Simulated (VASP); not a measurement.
# CsI (Pm-3m) in VASP: further runs, part 2 of 2

VASP 6.6.1. Earlier steps stand in the parts before.

## (3) Single point, PBE

INCAR

```
PREC = Accurate
ENCUT = 500
EDIFF = 1E-6
ISMEAR = -1
SIGMA = 0.05
LREAL = F
LASPH = T
NELM = 120
ALGO = Normal
ISIF = 2
LWAVE = F
LCHARG = T
GGA = PE
LELF = T
LVHAR = T
NBANDS = 15
GGA_COMPAT = F
```

KPOINTS

```
Automatic mesh
0
Gamma
  4 4 4
```

POSCAR

```
CsI
1.0
    4.5667000000      0.0000000000      0.0000000000
    0.0000000000      4.5667000000      0.0000000000
    0.0000000000      0.0000000000      4.5667000000
Cs I
1 1
Direct
    0.0000000000      0.0000000000      0.0000000000
    0.5000000000      0.5000000000      0.5000000000
```

Potentials or basis: VASP PAW PBE potentials, release 64 (Cs_sv, I).

On the command line:

```console
$ cat potpaw_PBE.64/Cs_sv/POTCAR potpaw_PBE.64/I/POTCAR > POTCAR
$ mpirun -np 1 vasp_std > vasp.out
```

OUTCAR:

```text
PREC = Accurate
   ENCUT = 500
   EDIFF = 1E-6
   ISMEAR = -1
   LREAL = F
   LASPH = T
   NELM = 120
   ISIF = 2
   GGA = PE

 ion  position               nearest neighbor table
   1  0.000  0.000  0.000-
   2  0.500  0.500  0.500-

  LATTYP: Found a simple cubic cell.
 ALAT       =     4.5667000000

  Lattice vectors:

 A1 = (   4.5667000000,   0.0000000000,   0.0000000000)
 A2 = (   0.0000000000,   4.5667000000,   0.0000000000)
 A3 = (   0.0000000000,   0.0000000000,   4.5667000000)

Analysis of symmetry for initial positions (statically):
=====================================================================
 Subroutine PRICEL returns:
 Original cell was already a primitive cell.

 Routine SETGRP: Setting up the symmetry group for a
 simple cubic supercell.

 Subroutine GETGRP returns: Found 48 space group operations
 (whereof 48 operations were pure point group operations)
 out of a pool of 48 trial point group operations.

The static configuration has the point symmetry O_h .

Analysis of symmetry for dynamics (positions and initial velocities):
=====================================================================
 Subroutine PRICEL returns:
 Original cell was already a primitive cell.

 Routine SETGRP: Setting up the symmetry group for a
 simple cubic supercell.

 Subroutine GETGRP returns: Found 48 space group operations
 (whereof 48 operations were pure point group operations)
 out of a pool of 48 trial point group operations.

The dynamic configuration has the point symmetry O_h .

 Subroutine INISYM returns: Found 48 space group operations
 (whereof 48 operations are pure point group operations),
 and found     1 'primitive' translations

----------------------------------------------------------------------------------------

                                     Primitive cell
[... 101 lines left out ...]
   GGA     = PE    functional components
   LHFCALC =     F    Hartree Fock is set to
   AEXX    =    0.0000 exact exchange contribution
   IVDW    =     0    specifies the selected vdW correction
   LEPSILON=     F    determine dielectric tensor
   LRPA    =     F    only Hartree local field effects (RPA)
 non-spin polarized calculation
  energy-cutoff  :      500.00
  volume of cell :       95.24
 maximum number of plane-waves:      2469
 NGX is ok and might be reduce to    36
   NGX = 17   NGY = 17   NGZ = 17

 number of electron      16.0000003 magnetization

 Free energy of the ion-electron system (eV)
  ---------------------------------------------------
  ext. energy  EPLUGINS =         0.00000000
  ---------------------------------------------------
  free energy    TOTEN  =        -5.42465897 eV

  energy without entropy =       -5.42465897  energy(sigma->0) =       -5.42465897

 E-fermi :   1.9752     XC(G=0):  -7.7676

 val. band max:        0.8161703102   @ k =   0.5000   0.5000   0.0000
 cond. band min:       4.6903579854   @ k =   0.0000   0.0000   0.0000
 fundamental gap:      3.8741876751
 Fermi energy:         1.9752184929

 k-point     1 :       0.0000    0.0000    0.0000
  band No.  band energies     occupation
      1     -19.5782      2.00000
      2      -9.8407      2.00000
      3      -6.2787      2.00000
      4      -6.2787      2.00000
      5      -6.2787      2.00000
      6       0.7273      2.00000
      7       0.7273      2.00000
      8       0.7273      2.00000
      9       4.6904      0.00000
     10       4.9946      0.00000
     11       4.9946      0.00000
     12       8.5740      0.00000
     13       8.5740      0.00000
     14       8.5740      0.00000
[... 149 lines left out ...]
      2      -9.5660      2.00000
      3      -6.5299      2.00000
      4      -6.5299      2.00000
      5      -6.5299      2.00000
      6      -0.4931      2.00000
      7      -0.4931      2.00000
      8      -0.4931      2.00000
      9       7.9889      0.00000
     10       7.9889      0.00000
     11       7.9889      0.00000
     12       8.6740      0.00000
     13       8.6740      0.00000
     14       8.6740      0.00000
     15      10.6047      0.00000

------------------------ aborting loop because EDIFF is reached ----------------------------------------

  FORCE on cell =-STRESS in cart. coord.  units (eV):
  Direction    XX          YY          ZZ          XY          YZ          ZX
  --------------------------------------------------------------------------------------
  -------------------------------------------------------------------------------------
  Total        0.4792968      0.4792968      0.4792968     -0.0000000      0.0000000      0.0000000
  in kB        8.0632035      8.0632035      8.0632035     -0.0000000      0.0000000      0.0000000
  external PRESSURE =       8.0632035 kB  Pullay stress =       0.0000000 kB

 VOLUME and BASIS-vectors are now :
 -----------------------------------------------------------------------------
  energy-cutoff  :      500.00
  volume of cell :       95.24
      direct lattice vectors                 reciprocal lattice vectors
     4.566700000  0.000000000  0.000000000     0.218976504  0.000000000  0.000000000
     0.000000000  4.566700000  0.000000000     0.000000000  0.218976504  0.000000000
     0.000000000  0.000000000  4.566700000     0.000000000  0.000000000  0.218976504

 POSITION                                       TOTAL-FORCE (eV/Angst)
 -----------------------------------------------------------------------------------
      0.00000      0.00000      0.00000         0.000000      0.000000      0.000000
      2.28335      2.28335      2.28335         0.000000      0.000000      0.000000
 -----------------------------------------------------------------------------------
    total drift:                               -0.000000      0.000000      0.000000

  FREE ENERGIE OF THE ION-ELECTRON SYSTEM (eV)
  ---------------------------------------------------
  free  energy   TOTEN  =        -5.4246589719 eV

  energy  without entropy=       -5.4246589719  energy(sigma->0) =       -5.42465897
```

OSZICAR:

```text
N       E                     dE             d eps       ncg     rms          rms(c)
DAV:   1     0.825184265955E+02    0.82518E+02   -0.60626E+03   300   0.859E+02
DAV:   2     0.991700360099E+00   -0.81527E+02   -0.74930E+02   429   0.140E+02
DAV:   3    -0.548650700899E+01   -0.64782E+01   -0.64664E+01   412   0.439E+01
DAV:   4    -0.556406094862E+01   -0.77554E-01   -0.77550E-01   388   0.587E+00
DAV:   5    -0.556491164578E+01   -0.85070E-03   -0.85069E-03   412   0.553E-01    0.160E+00
DAV:   6    -0.544527534220E+01    0.11964E+00   -0.93666E-02   349   0.154E+00    0.112E+00
DAV:   7    -0.542090050340E+01    0.24375E-01   -0.98746E-02   363   0.153E+00    0.613E-01
DAV:   8    -0.542488055515E+01   -0.39801E-02   -0.12848E-02   307   0.608E-01    0.123E-01
DAV:   9    -0.542458122336E+01    0.29933E-03   -0.51845E-04   405   0.122E-01    0.565E-02
DAV:  10    -0.542466368341E+01   -0.82460E-04   -0.28770E-04   314   0.887E-02    0.379E-02
DAV:  11    -0.542465800948E+01    0.56739E-05   -0.14353E-05   384   0.176E-02    0.140E-02
DAV:  12    -0.542465922917E+01   -0.12197E-05   -0.30222E-06   334   0.118E-02    0.310E-03
DAV:  13    -0.542465897193E+01    0.25724E-06   -0.45090E-07   241   0.331E-03
   1 F= -.54246590E+01 E0= -.54246590E+01  d E =-.190398E-10
```

stdout:

```text
POSCAR found type information on POSCAR CsI
 POSCAR found :  2 types and       2 ions
 scaLAPACK will be used
 LDA part: xc-table for (Slater+PW92), standard interpolation
 POSCAR, INCAR and KPOINTS ok, starting setup
 FFT: planning ... GRIDC
 FFT: planning ... GRID_SOFT
 FFT: planning ... GRID
 WAVECAR not read
 entering main loop
```

It took 19 s on 1 thread of Intel Xeon 8259CL, shared host; peak memory 0.2 GiB.

What came out:

- Free energy: -5.4247 eV
- Pressure: 0.8 GPa
- Band gap on the k mesh: 3.87 eV (least direct gap 3.96 eV)

Levels at points of the mesh, in eV from the valence-band top:
```csv
k point,band 6,band 7,band 8,band 9,band 10,band 11
"(0.00, 0.00, 0.00)",-0.09,-0.09,-0.09,3.87,4.18,4.18
"(0.50, 0.00, 0.00)",-1.56,-0.24,-0.24,5.20,6.49,6.73
"(0.50, 0.50, 0.00)",-0.86,-0.86,0.00,4.24,4.92,6.10
"(0.50, 0.50, 0.50)",-1.31,-1.31,-1.31,7.17,7.17,7.17
```

Caveat: spin-orbit coupling is left out, which moves the levels of the heavy elements. A k mesh can miss the band edges.

## (4) Single point, PBE+D3(BJ)

This run uses another cell than the first one, of 44.76 Å³/atom.

INCAR

```
SYSTEM = CsI
PREC = Accurate
ENCUT = 500
EDIFF = 1E-6
ISMEAR = -1
SIGMA = 0.05
LREAL = .FALSE.
LASPH = .TRUE.
NELM = 120
ALGO = Normal
ISIF = 2
LWAVE = .FALSE.
LCHARG = .FALSE.
GGA = PE
IVDW = 12
NBANDS = 15
GGA_COMPAT = .FALSE.
```

KPOINTS

```
Automatic mesh
0
G
  6 6 6
  0 0 0
```

POSCAR

```
CsI
1.0
    4.4734758827      0.0000000000      0.0000000000
    0.0000000000      4.4734758827      0.0000000000
    0.0000000000      0.0000000000      4.4734758827
Cs I
1 1
Direct
    0.0000000000      0.0000000000      0.0000000000
    0.5000000000      0.5000000000      0.5000000000
```

On the command line:

```console
$ cat potpaw_PBE.64/Cs_sv/POTCAR potpaw_PBE.64/I/POTCAR > POTCAR
$ mpirun -np 1 vasp_std > vasp.out
```

It took 29 s on 1 thread of Intel Xeon 8259CL, shared host; peak memory 0.22 GiB.

Results (log left out):

```yaml
Free_energy: -5.8928 eV
Pressure: 0.9 GPa
Band_gap_on_the_k_mesh: 4.08 eV (least direct gap 4.15 eV)
Dispersion_energy_per_atom: -0.255 eV
```

Levels at points of the mesh, in eV from the valence-band top:
```csv
k point,band 6,band 7,band 8,band 9,band 10,band 11
"(0.00, 0.00, 0.00)",-0.08,-0.08,-0.08,4.08,4.08,4.09
"(0.50, 0.00, 0.00)",-1.71,-0.28,-0.28,5.17,6.76,6.77
"(0.50, 0.50, 0.00)",-0.90,-0.90,0.00,4.23,4.95,6.11
"(0.50, 0.50, 0.50)",-1.47,-1.47,-1.47,7.38,7.38,7.38
```

Caveat: spin-orbit coupling is left out, which moves the levels of the heavy elements.

## (5) Summary

| level | cell | k mesh | smearing | gap on the mesh (eV) | pressure (GPa) |
| --- | --- | --- | --- | --- | --- |
| PBE | a = 4.567 Å, 2 atoms | 2 × 2 × 2 | fermi-dirac 0.03 eV | 3.81 | 1.7 |
| PBE | a = 4.567 Å, 2 atoms | 4 × 4 × 4 | fermi-dirac 0.05 eV | 3.87 | 0.8 |
| PBE+D3(BJ) | a = 4.473 Å, 2 atoms | 6 × 6 × 6 | fermi-dirac 0.05 eV | 4.08 | 0.9 |

Alike in all rows: task single point; potentials or basis VASP PAW PBE potentials, release 64 (Cs_sv, I); no spin polarisation; cutoff (eV) 500.

Caveats: some runs use coarse meshes; spin-orbit coupling is left out, which moves the levels of the heavy elements.

Total energies depend on the potentials used, so only differences within one code and one set of settings carry meaning.
